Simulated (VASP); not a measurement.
# C in VASP: single point with PBEsol

Aim: the single point of C with PBEsol.

All numbers are computed with VASP 6.6.1; they aren't measurements. Logs are shortened: lines on timing, memory, paths and dates and some standing lists are left out, and cuts for length are marked.

### Step 1. The cell of the first run

The cell holds a sheet with vacuum, 2 atoms: a = 2.458 Å, b = 2.458 Å, c = 16.000 Å, α = 90.00°, β = 90.00°, γ = 120.00°.

### Step 2. Single point, PBEsol

INCAR reads:

```
ALGO = Normal ; DIPOL = 0.5 0.5 0.500
EDIFF = 1E-6 ; ENCUT = 520
GGA = PS ; GGA_COMPAT = F
IDIPOL = 3 ; ISIF = 2
ISMEAR = 0 ; LASPH = T
LCHARG = F ; LDIPOL = T
LREAL = F ; LWAVE = F
NBANDS = 11 ; NELM = 120
NELMDL = -8 ; PREC = Accurate
SIGMA = 0.03
```

KPOINTS reads:

```
k-points
0
Gamma
  18 18 1
```

POSCAR reads:

```
C
1.0
    2.4583702618      0.0000000000      0.0000000000
   -1.2291851309      2.1290110986      0.0000000000
    0.0000000000      0.0000000000     16.0000000000
C
2
Direct
    0.3333333333      0.6666666667      0.5000000000
    0.6666666667      0.3333333333      0.5000000000
```

Potentials or basis: VASP PAW PBE potentials, release 64 (C).

Started as:

```console
cat potpaw_PBE.64/C/POTCAR > POTCAR
mpirun -np 1 vasp_std > vasp.out
```

OUTCAR:

```text
EDIFF = 1E-6
   ENCUT = 520
   GGA = PS
   ISIF = 2
   ISMEAR = 0
   LASPH = T
   LREAL = F
   NELM = 120
   NELMDL = -8
   PREC = Accurate

 ion  position               nearest neighbor table
   1  0.333  0.667  0.500-   2 1.42   2 1.42   2 1.42
   2  0.667  0.333  0.500-   1 1.42   1 1.42   1 1.42

  LATTYP: Found a hexagonal cell.
 ALAT       =     2.4583702618
 C/A-ratio  =     6.5083768091

  Lattice vectors:

 A1 = (   2.4583702618,   0.0000000000,   0.0000000000)
 A2 = (  -1.2291851309,   2.1290110986,   0.0000000000)
 A3 = (   0.0000000000,   0.0000000000,  16.0000000000)

Analysis of symmetry for initial positions (statically):
=====================================================================
 Subroutine PRICEL returns:
 Original cell was already a primitive cell.

 Routine SETGRP: Setting up the symmetry group for a
 hexagonal supercell.

 Subroutine GETGRP returns: Found 24 space group operations
 (whereof 24 operations were pure point group operations)
 out of a pool of 24 trial point group operations.

The static configuration has the point symmetry D_6h.

Analysis of symmetry for dynamics (positions and initial velocities):
=====================================================================
 Subroutine PRICEL returns:
 Original cell was already a primitive cell.

 Routine SETGRP: Setting up the symmetry group for a
 hexagonal supercell.

 Subroutine GETGRP returns: Found 24 space group operations
 (whereof 24 operations were pure point group operations)
 out of a pool of 24 trial point group operations.

The dynamic configuration has the point symmetry D_6h.

 Subroutine INISYM returns: Found 24 space group operations
 (whereof 24 operations are pure point group operations),
 and found     1 'primitive' translations

----------------------------------------------------------------------------------------

                                     Primitive cell

  volume of cell :      83.7424

  direct lattice vectors                    reciprocal lattice vectors
     2.458370262  0.000000000  0.000000000     0.406773551  0.234850819  0.000000000
    -1.229185131  2.129011099  0.000000000     0.000000000  0.469701638  0.000000000
     0.000000000  0.000000000 16.000000000     0.000000000  0.000000000  0.062500000

  length of vectors
     2.458370262  2.458370262 16.000000000     0.469701638  0.469701638  0.062500000

  position of ions in fractional coordinates (direct lattice)
     0.333333333  0.666666667  0.500000000
     0.666666667  0.333333333  0.500000000

  ion indices of the primitive-cell ions
   primitive index   ion index
                 1           1
                 2           2

[... 89 lines left out ...]
   IMIX   =      4    mixing-type and parameters
     AMIX     =   0.40;   BMIX     =  1.00
     AMIX_MAG =   1.60;   BMIX_MAG =  1.00
  volume/ion in A,a.u.               =      41.87       282.56
  Fermi-wavevector in a.u.,A,eV,Ry     =   0.748382  1.414236  7.620283  0.560075
  Thomas-Fermi vector in A             =   1.844656
   LORBIT       =      0    0 simple, 1 ext, 2 COOP (PROOUT), +10 PAW based schemes
   GGA     = PS    functional components
   LHFCALC =     F    Hartree Fock is set to
   AEXX    =    0.0000 exact exchange contribution
   IVDW    =     0    specifies the selected vdW correction
   LEPSILON=     F    determine dielectric tensor
   LRPA    =     F    only Hartree local field effects (RPA)
 non-spin polarized calculation
 Gauss-broadening in eV      SIGMA  =   0.03
  energy-cutoff  :      520.00
  volume of cell :       83.74
 maximum number of plane-waves:      2298
   NGX =  9   NGY =  9   NGZ = 59

 number of electron       7.9999997 magnetization

 dipolmoment           0.000000      0.000000     -0.000000 electrons x Angstroem

 Free energy of the ion-electron system (eV)
  ---------------------------------------------------
  ext. energy  EPLUGINS =         0.00000000
  ---------------------------------------------------
  free energy    TOTEN  =       -19.28197248 eV

  energy without entropy =      -19.28176352  energy(sigma->0) =      -19.28186800

 E-fermi :  -2.4137     XC(G=0):  -2.6938

 val. band max:       -2.4137191933   @ k =   0.3333   0.3333   0.0000
 cond. band min:      -2.4137191882   @ k =   0.3333   0.3333   0.0000
 fundamental gap:      0.0000000051
 Fermi energy:        -2.4137191907

 k-point     1 :       0.0000    0.0000    0.0000
  band No.  band energies     occupation
      1     -21.9725      2.00000
      2     -10.1252      2.00000
      3      -5.4164      2.00000
      4      -5.4164      2.00000
      5       0.9536      0.00000
      6       1.8361      0.00000
      7       2.2399      0.00000
      8       3.9060      0.00000
      9       4.5187      0.00000
     10       5.9295      0.00000
     11       5.9295      0.00000
[... 309 lines left out ...]
 k-point    24 :       0.3889    0.1111    0.0000
  band No.  band energies     occupation
      1     -17.2474      2.00000
      2     -14.6401      2.00000
      3      -9.6719      2.00000
      4      -4.9731      2.00000
      5      -0.2816      0.00000
      6       6.2950      0.00000
      7       7.5664      0.00000
      8       8.4191      0.00000
      9       9.0461      0.00000
     10      10.2599      0.00000
     11      10.8466      0.00000

 [... further k-points ...]

------------------------ aborting loop because EDIFF is reached ----------------------------------------

 vacuum level on the upper side and lower side of the slab       (xc-potential included)        -0.187        -0.187

  FORCE on cell =-STRESS in cart. coord.  units (eV):
  Direction    XX          YY          ZZ          XY          YZ          ZX
  --------------------------------------------------------------------------------------
  -------------------------------------------------------------------------------------
  Total        0.1406694      0.1406694     -0.0103963      0.0000000      0.0000000     -0.0000000
  in kB        2.6913187      2.6913187     -0.1989052      0.0000000      0.0000000     -0.0000000
  external PRESSURE =       1.7279107 kB  Pullay stress =       0.0000000 kB

 VOLUME and BASIS-vectors are now :
 -----------------------------------------------------------------------------
  energy-cutoff  :      520.00
  volume of cell :       83.74
      direct lattice vectors                 reciprocal lattice vectors
     2.458370262  0.000000000  0.000000000     0.406773551  0.234850819  0.000000000
    -1.229185131  2.129011099  0.000000000     0.000000000  0.469701638  0.000000000
     0.000000000  0.000000000 16.000000000     0.000000000  0.000000000  0.062500000

 POSITION                                       TOTAL-FORCE (eV/Angst)
 -----------------------------------------------------------------------------------
     -0.00000      1.41934      8.00000        -0.000000      0.000000      0.000000
      1.22919      0.70967      8.00000         0.000000     -0.000000      0.000000
 -----------------------------------------------------------------------------------
    total drift:                               -0.000000     -0.000000     -0.000000

  FREE ENERGIE OF THE ION-ELECTRON SYSTEM (eV)
  ---------------------------------------------------
  free  energy   TOTEN  =       -19.2819724763 eV

  energy  without entropy=      -19.2817635172  energy(sigma->0) =      -19.28186800

 vacuum level on the upper side and lower side of the slab         1.794         1.794
```

Run time: 67 s. Hardware: 1 thread of Intel Xeon 8481C, shared host; peak memory 0.18 GiB.

What came out:

| Quantity | Value |
| --- | --- |
| Free energy | -19.2820 eV |
| Band gap on the k mesh | zero (filled and empty bands touch) |

Levels at points of the mesh, in eV from the Fermi level:
| k point | band 1 | band 2 | band 3 | band 4 | band 5 | band 6 | band 7 | band 8 |
| --- | --- | --- | --- | --- | --- | --- | --- | --- |
| (0.00, 0.00, 0.00) | -19.56 | -7.71 | -3.00 | -3.00 | 3.37 | 4.25 | 4.65 | 6.32 |
| (0.50, 0.00, 0.00) | -14.24 | -13.30 | -6.43 | -2.38 | 1.66 | 7.43 | 11.26 | 11.39 |

Caveat: the PAW data sets were made with another functional, which shifts forces and pressure a little.
